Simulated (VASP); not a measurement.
**SiC: single point with HSE06**

Crystal: SiC.

```
CELL_PARAMETERS angstrom
3.07536 0.00000 0.00000
-1.53768 2.66334 0.00000
0.00000 0.00000 5.09859
ATOMIC_POSITIONS crystal
Si 0.33333 0.66667 0.00002
Si 0.66667 0.33333 0.50002
C 0.33333 0.66667 0.37498
C 0.66667 0.33333 0.87498
```

This cell differs from its parent crystal: uniaxial z strain +1.0%.

```json
{
  "Program": "VASP 6.6.1",
  "Task": "single point",
  "Functional": "HSE06",
  "Potentials or basis": "VASP PAW PBE potentials, release 64 (Si, C)",
  "Cutoff": "520 eV",
  "k mesh": "6 × 6 × 4",
  "Occupations": "gaussian, width 0.01 eV",
  "Spin": "no spin polarisation"
}
```

| Property | Result |
| --- | --- |
| Pressure | -3.7 GPa |
| Largest force | 0.015 eV/Å |
| Band gap on the k mesh | 3.11 eV (least direct gap 5.13 eV) |

Forces on the atoms (eV/Å):
```
Si   0.000  0.000 -0.015
Si   0.000  0.000 -0.015
C    0.000  0.000  0.015
C    0.000  0.000  0.015
```

Stress tensor (GPa, compression positive):
```
-1.87  0.00  0.00
 0.00 -1.87  0.00
 0.00  0.00 -7.46
```

Levels at points of the mesh, in eV from the valence-band top:
| k point | band 4 | band 5 | band 6 | band 7 | band 8 | band 9 | band 10 | band 11 | band 12 | band 13 |
| --- | --- | --- | --- | --- | --- | --- | --- | --- | --- | --- |
| (0.00, 0.00, 0.00) | -1.41 | -1.41 | -0.20 | 0.00 | 0.00 | 6.03 | 7.17 | 7.89 | 7.89 | 8.95 |
| (0.50, 0.00, 0.00) | -6.98 | -5.92 | -3.60 | -3.51 | -1.35 | 3.78 | 5.15 | 8.02 | 8.33 | 11.21 |
| (0.00, 0.00, 0.50) | -4.96 | -0.76 | -0.76 | -0.76 | -0.76 | 7.13 | 7.13 | 8.61 | 8.61 | 8.61 |
| (0.50, 0.00, 0.50) | -9.03 | -2.66 | -2.66 | -2.62 | -2.62 | 4.19 | 4.19 | 6.27 | 6.27 | 11.75 |

Wall time 13 min on 1 thread of AMD EPYC 9R45 96-Core Processor (Zen 5) (shared host), peak memory 0.24 GiB.

Caveat: the cell differs from its parent crystal (uniaxial z strain +1.0%); the stress differs along the axes, from -7 to -2 GPa; the PAW data sets were made with another functional, which shifts forces and pressure a little. A k mesh can miss the band edges.
